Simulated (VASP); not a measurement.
Set up this calculation in VASP 6.6.1, as the native input.

```yaml
Task: relaxation of the atoms
Functional: HSE06
Potentials_or_basis: VASP PAW PBE potentials, release 64 (Ga_d, As)
Cutoff: 450 eV
k_mesh: 2 × 2 × 2
Occupations: gaussian, width 0.01 eV
Spin: no spin polarisation
Dipole_correction: no
Grid_for_exact_exchange_PRECFOCK: Normal
Further_INCAR_settings: ALGO = Normal; EDIFF = 1e-07; IBRION = 2; EDIFFG = -0.01; NSW = 80
Share_of_exact_exchange: 0.25
Screening_parameter: 0.2079 1/Å
```

Crystal: GaAs.

```
CELL_PARAMETERS angstrom
0.00000 2.82650 2.82650
2.82650 0.00000 2.82650
2.82650 2.82650 0.00000
ATOMIC_POSITIONS crystal
Ga 0.00000 0.00000 0.00000
As 0.25531 0.25531 0.25531
```

One way to write it, as run:

POSCAR

```
GaAs
1.0
    0.0000000000      2.8265000000      2.8265000000
    2.8265000000      0.0000000000      2.8265000000
    2.8265000000      2.8265000000      0.0000000000
Ga As
1 1
Direct
    0.0000000000      0.0000000000      0.0000000000
    0.2553069200      0.2553069200      0.2553069200
```

INCAR.step1

```
  PREC = Accurate
  ENCUT = 450
  EDIFF = 1E-5
  ISMEAR = 0
  SIGMA = 0.01
  LREAL = False
  LASPH = True
  NELM = 120
  ALGO = Normal
  LWAVE = True
  LCHARG = False
  GGA = PE
  NBANDS = 16
  GGA_COMPAT = False
  IBRION = 2
  EDIFFG = -0.01
  NELMIN = 4
  NSW = 100
```

INCAR.step2

```
  PREC = Accurate
  ENCUT = 450
  EDIFF = 1E-7
  ISMEAR = 0
  SIGMA = 0.01
  LREAL = False
  LASPH = True
  NELM = 120
  ALGO = Normal
  ISIF = 2
  LWAVE = False
  LCHARG = False
  GGA = PE
  LHFCALC = True
  HFSCREEN = 0.2079
  PRECFOCK = Normal
  IBRION = 2
  NSW = 80
  EDIFFG = -0.01
  ISTART = 1
  GGA_COMPAT = False
  NELMIN = 4
```

KPOINTS

```
regular mesh
0
Gamma
  2 2 2
```

Potentials or basis: VASP PAW PBE potentials, release 64 (Ga_d, As).

Command:

```bash
$ cat potpaw_PBE.64/Ga_d/POTCAR potpaw_PBE.64/As/POTCAR > POTCAR
$ cp INCAR.step1 INCAR
$ mpirun -np 1 vasp_std > vasp.out
$ cp INCAR.step2 INCAR
$ mpirun -np 1 vasp_std > vasp.out
```

Results of the run:

| Quantity | Value |
| --- | --- |
| Energy gained by relaxing | 6.8 meV/atom |
| Ionic steps | 3 |
| Pressure after relaxing | 6.4 GPa |
| Band gap on the k mesh | 1.84 eV |

Caveat: the k points lie up to 0.96 Å⁻¹ apart, too coarse for converged energies, forces and pressures; the PAW data sets were made with another functional, which shifts forces and pressure a little.

It took 4.7 min on 1 thread of Intel Xeon 8481C, on a shared host, peak memory 0.27 GiB.
